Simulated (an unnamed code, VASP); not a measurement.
Two plane-wave programs on TlBr

```
Tl Br
1.0
     3.98000    0.00000    0.00000
     0.00000    3.98000    0.00000
     0.00000    0.00000    3.98000
Tl Br
1 1
Direct
  0.00000 0.00000 0.00000
  0.50000 0.50000 0.50000
```

Alike in both runs: task single point; functional revPBE; k mesh 4 × 4 × 4; no spin polarisation.

|  | VASP | unnamed code |
| --- | --- | --- |
| version | VASP 6.6.1 | unnamed code |
| potentials or method | VASP PAW PBE potentials, release 64 (Tl_d, Br), cutoff 500 eV | plane waves, PAW |
| occupations | gaussian, width 0.01 eV | fixed |
| valence electrons in the cell | 20 | 20 |

```csv
,VASP,unnamed code,unnamed code less VASP
pressure (GPa),2.8,2.8,+0.04
```

VASP's potentials were made for PBE, not for revPBE.

Neither program's run includes spin-orbit coupling.
